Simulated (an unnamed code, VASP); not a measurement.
# C10N in VASP and in the unnamed code

The input INCAR:

```
SYSTEM = C10N
  ALGO = Normal
  DIPOL = 0.5 0.5 0.300
  EDIFF = 1E-7
  ENCUT = 520
  GGA = PE
  IDIPOL = 3
  ISIF = 2
  ISMEAR = 0
  IVDW = 12
  LASPH = .True.
  LCHARG = .False.
  LDIPOL = .True.
  LREAL = Auto
  LWAVE = .False.
  NBANDS = 62
  NELM = 60
  PREC = Accurate
  SIGMA = 0.05
```

KPOINTS

```
k-points
0
Gamma
  5 8 1
  0 0 0
```

POSCAR

```
C10N
1.0
    5.0304222913      0.0000000000      0.0000000000
    0.0000000000      3.5570457144      0.0000000000
    0.0000000000      0.0000000000     23.3751415636
C N
20 2
Direct
    0.2500000000      0.0000000000      0.1711219583
    0.7500000000      0.0000000000      0.1711219583
    0.0000000000      0.2500000000      0.1711219583
    0.5000000000      0.2500000000      0.1711219583
    0.0000000000      0.5000000000      0.2249229405
    0.5000000000      0.5000000000      0.2249229405
    0.2500000000      0.7500000000      0.2249229405
    0.7500000000      0.7500000000      0.2249229405
    0.2500000000      0.0023818349      0.2785827709
    0.7500000000      0.0023818349      0.2785827709
    0.0000000000      0.2476181651      0.2785827709
    0.5000000000      0.2476181651      0.2785827709
    0.0000000000      0.5094747643      0.3338767234
    0.5000000000      0.5094747643      0.3338767234
    0.2500000000      0.7405252357      0.3338767234
    0.7500000000      0.7405252357      0.3338767234
    0.2500000000      0.0286707462      0.3796829011
    0.7500000000      0.0286707462      0.3796829011
    0.0000000000      0.2213292538      0.3796829011
    0.5000000000      0.2213292538      0.3796829011
    0.5000000000      0.7786707462      0.5037463209
    0.5000000000      0.7786707462      0.5508048595
```

Input for the unnamed code:

```yaml
crystal:
  lattice:
    - [5.0304222913, 0.0, 0.0]
    - [0.0, 3.5570457144, 0.0]
    - [0.0, 0.0, 23.3751415636]
  atoms:
    - { symbol: C, position: [0.25, 0.0, 0.1711219583] }
    - { symbol: C, position: [0.75, 0.0, 0.1711219583] }
    - { symbol: C, position: [0.0, 0.25, 0.1711219583] }
    - { symbol: C, position: [0.5, 0.25, 0.1711219583] }
    - { symbol: C, position: [0.0, 0.5, 0.2249229405] }
    - { symbol: C, position: [0.5, 0.5, 0.2249229405] }
    - { symbol: C, position: [0.25, 0.75, 0.2249229405] }
    - { symbol: C, position: [0.75, 0.75, 0.2249229405] }
    - { symbol: C, position: [0.25, 0.0023818349, 0.2785827709] }
    - { symbol: C, position: [0.75, 0.0023818349, 0.2785827709] }
    - { symbol: C, position: [0.0, 0.2476181651, 0.2785827709] }
    - { symbol: C, position: [0.5, 0.2476181651, 0.2785827709] }
    - { symbol: C, position: [0.0, 0.5094747643, 0.3338767234] }
    - { symbol: C, position: [0.5, 0.5094747643, 0.3338767234] }
    - { symbol: C, position: [0.25, 0.7405252357, 0.3338767234] }
    - { symbol: C, position: [0.75, 0.7405252357, 0.3338767234] }
    - { symbol: C, position: [0.25, 0.0286707462, 0.3796829011] }
    - { symbol: C, position: [0.75, 0.0286707462, 0.3796829011] }
    - { symbol: C, position: [0.0, 0.2213292538, 0.3796829011] }
    - { symbol: C, position: [0.5, 0.2213292538, 0.3796829011] }
    - { symbol: "N", position: [0.5, 0.7786707462, 0.5037463209] }
    - { symbol: "N", position: [0.5, 0.7786707462, 0.5508048595] }
basis:
  ecutwfc: 420
kpoints:
  mp_grid: { grid: [5, 8, 1] }
hamiltonian:
  xc: pbe
  pseudopotentials: { kind: paw, paw: { folder: soft_1 } }
  dispersion: d3bj
scf:
  occupations: { method: gaussian, width: 0.05 }
output:
  forces: true
  eigenvalues: true
efield:
  axis: 3
  dipole_correction: true
  ramp_width: 0.04
```

Alike in both runs: task single point; functional PBE; dispersion D3(BJ); k mesh 5 × 8 × 1; occupations gaussian, width 0.05 eV; no spin polarisation.

```csv
,VASP,unnamed code
version,VASP 6.6.1,unnamed code
potentials or method,"VASP PAW PBE potentials, release 64 (C, N)","scalar-relativistic, plane waves, PAW"
plane-wave cutoff (eV),520,420
valence electrons in the cell,90,90
```

VASP gave:

| Property | Result |
| --- | --- |
| gap on the k mesh at the Fermi level (eV) | none |
| rms of the force components (eV/Å) | 1.191 |

Problem. Estimate the unnamed code's values.

Solution. gap on the k mesh at the Fermi level (eV): none; rms of the force components (eV/Å): 1.137.

Atom by atom the forces differ by 0.313 eV/Å (rms over components). A gap of «none» marks a metal or a gap that the smearing closes.

Noted on VASP's run: the standard files for N, O and F lose accuracy on very short bonds.

How long it took:

- unnamed code: 28 s of wall time on 2 threads of an Arm Neoverse V1, started by `dft run input.yaml --threads 2 --pin off --max-ram 6144MiB --backend cpu --events-out ev --progress --plain --runs-dir out`.

Each time is that of a single run on a shared host, so it is rough. A run may also have computed things that aren't shown. The unnamed code was a development build.
